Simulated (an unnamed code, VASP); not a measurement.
## K2S in VASP and in the unnamed code

```
K S
1.0
     0.00000    3.70272    3.70272
     3.70272    0.00000    3.70272
     3.70272    3.70272    0.00000
K S
2 1
Direct
  0.25000 0.25000 0.25000
  0.75000 0.75000 0.75000
  0.00000 0.00000 0.00000
```

Alike in both runs: task single point; functional PBE-based screened hybrid with a share of 1.0 of exact exchange and HFSCREEN = 0.1; k mesh 4 × 4 × 4; no spin polarisation.

|  | VASP | unnamed code |
| --- | --- | --- |
| version | VASP 6.6.1 | unnamed code |
| potentials or method | VASP PAW PBE potentials, release 64 (K_sv, S) | plane waves |
| plane-wave cutoff (eV) | 400 | 420 |
| occupations | gaussian, width 0.01 eV | fixed |
| valence electrons in the cell | 24 | 24 |

|  | VASP | unnamed code | unnamed code less VASP |
| --- | --- | --- | --- |
| gap on the k mesh at the Fermi level (eV) | 7.75 | 7.75 | +0.001 |
| pressure (GPa) | -0.9 | -0.9 | -0.01 |

VASP's potentials were made for PBE, not for PBE-based screened hybrid. The unnamed code's warnings: stress exchange threshold loose, stress scf threshold loose.

How long it took:

- unnamed code: 11 s of wall time on 4 threads of an Arm Neoverse V1, started by `dft run input.yaml --threads 4 --pin off --max-ram 3686MiB --backend cpu --events-out ev --progress --plain --runs-dir out`.

Each time is that of a single run on a host shared with other jobs, which can slow it. A run may also have computed things that aren't shown. The unnamed code was a development build. These times show the scale of the cost.
